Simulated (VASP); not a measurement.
Wanted: the native input for a VASP 6.6.1 run.

```
Task                   : single point
Functional             : PBE
Potentials or basis    : VASP PAW PBE potentials, release 64 (Ba_sv, F_h)
Cutoff                 : 1350 eV
k mesh                 : 6 × 6 × 6
Occupations            : gaussian, width 0.05 eV
Spin                   : no spin polarisation
Dipole correction      : no
Further INCAR settings : ALGO = Normal; EDIFF = 1e-06; NBANDS = 19
```

The structure of BaF2 lies in POSCAR:

```
BaF2
1.0
    0.0000000000      3.0225487500      2.9450475000
    3.0225487500      0.0000000000      2.9450475000
    3.0225487500      3.0225487500      0.0000000000
Ba F
1 2
Direct
    0.0000000000      0.0000000000      0.0000000000
    0.2500000000      0.2500000000      0.2500000000
    0.7500000000      0.7500000000      0.7500000000
```

This cell differs from its parent crystal: strain -0.025 along x and y, -0.050 along z.

The input as run:

INCAR

```
PREC = Accurate
ENCUT = 1350
EDIFF = 1E-6
ISMEAR = 0
SIGMA = 0.05
LREAL = F
LASPH = T
NELM = 120
ALGO = Normal
ISIF = 2
LWAVE = F
LCHARG = F
GGA = PE
NBANDS = 19
GGA_COMPAT = F
```

KPOINTS

```
Automatic mesh
0
Gamma
  6 6 6
```

Potentials or basis: VASP PAW PBE potentials, release 64 (Ba_sv, F_h).

Launch:

```console
$ cat potpaw_PBE.64/Ba_sv/POTCAR potpaw_PBE.64/F_h/POTCAR > POTCAR
$ mpirun -np 1 vasp_std > vasp.out
```

It gave:

| Quantity | Value |
| --- | --- |
| Pressure | 10.6 GPa |
| Band gap on the k mesh | 7.20 eV (least direct gap 7.29 eV) |

Caveat: the cell differs from its parent crystal (strain -0.025 along x and y, -0.050 along z); the cell stands under pressure; spin-orbit coupling is left out, which moves the levels of the heavy elements.

It took 2.4 min on 1 thread of Intel(R) Xeon(R) Platinum 8488C (Sapphire Rapids), with other jobs on the host, peak memory 0.45 GiB.
